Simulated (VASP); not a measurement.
Runs of VASP 6.6.1 on Fe. The structure is that of space group Im-3m (No. 229), or close to it. The cells are those of the table. 

| task | cell | gap on the mesh (eV) | pressure (GPa) | moment (μB) |
| --- | --- | --- | --- | --- |
| relaxation of cell and atoms | relaxed to 10 GPa from a = 2.499 Å, angles 109.5°, 1 atom | none | 10.0 | 2.20 |
| single point | a = 2.402 Å, angles 109.5°, 1 atom | none | 19.4 | (b) |
| relaxation of cell and atoms | relaxed to 40 GPa from a = 2.499 Å, angles 109.5°, 1 atom | none | 40.1 | (a) |
| single point | a = 2.373 Å, angles 109.5°, 1 atom | none | 29.1 | 2.09 |
| single point | a = 2.470 Å, angles 109.5°, 1 atom | none | (c) | 2.23 |

Alike in all rows: level revPBE; potentials or basis VASP PAW PBE potentials, release 64 (Fe); spin collinear, ferromagnetic start; k mesh 13 × 13 × 13, shifted; cutoff (eV) 600; smearing fermi-dirac 0.02 eV.

Q: Fill in the values left out.

A: (a) 1.98; (b) 2.17; (c) 0.2.

Caveats: the PAW data sets were made with another functional, which shifts forces and pressure a little; the cell is relaxed towards a set pressure, so the run minimises the enthalpy, not the energy (at least some runs); the cell stands under pressure (at least some runs).

A gap of «none» marks levels without a gap at the run's occupations.

Wall-clock times: revPBE single point (3 runs), 16 to 33 s each; revPBE cell relaxation (2 runs), 88 s to 1.7 min each. They ran on one MPI rank of Intel Xeon 8481C. Launch command: `mpirun -np 1 vasp_std > vasp.out`. The times give a sense of scale, and aren't a controlled comparison. The hosts were shared, so the times are rough.
